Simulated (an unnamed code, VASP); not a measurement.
## GaFe: VASP beside the unnamed code

```xyz
2
Lattice="2.7481 0.0000 0.0000 -1.3741 2.3800 0.0000 0.0000 0.0000 4.0308" Properties=species:S:1:pos:R:3 pbc="T T T"
Ga    0.0000    0.0000    2.0154
Fe    1.3741    0.7933    0.0000
```

Alike in both runs: task single point; functional LDA; k mesh 12 × 12 × 7; occupations fermi-dirac, width 0.03 eV; collinear spin.

|  | VASP | unnamed code |
| --- | --- | --- |
| version | VASP 6.6.1 | unnamed code |
| potentials or method | VASP PAW LDA potentials, release 64 (Ga_d, Fe_sv) | PAW with the unnamed code's default frozen-core files, scalar-relativistic |
| plane-wave cutoff (eV) | 690 | 420 |
| valence electrons in the cell | 29 | 29 |

The unnamed code gave:

```
pressure (GPa)                                                : -12.5
traceless stress, the component that is largest in VASP (GPa) : -2.20
net moment per atom (μB)                                      : 0.99
size of the moment on the site where the two differ most (μB) : 2.07
```

Q: Which values does VASP return?

A: Pressure (GPa): -13.1; traceless stress, the component that is largest in VASP (GPa): -2.45; net moment per atom (μB): 0.97; size of the moment on the site where the two differ most (μB): 1.95.

LDA's correlation is that of Perdew and Zunger in VASP and of Perdew and Wang (1992) in the unnamed code. Site moments also hang on the region over which each program counts them.

Cost of the runs:

- unnamed code: 5.8 s of wall time on 2 threads of an Arm Neoverse V1, started by `dft run input.yaml --threads 2 --pin off --max-ram 3072MiB --backend cpu --events-out ev --progress --plain --runs-dir out`.

Each time is that of a single run on a shared host, so it is rough. A run may also have computed things that aren't shown. The unnamed code was a development build. These times show the scale of the cost.
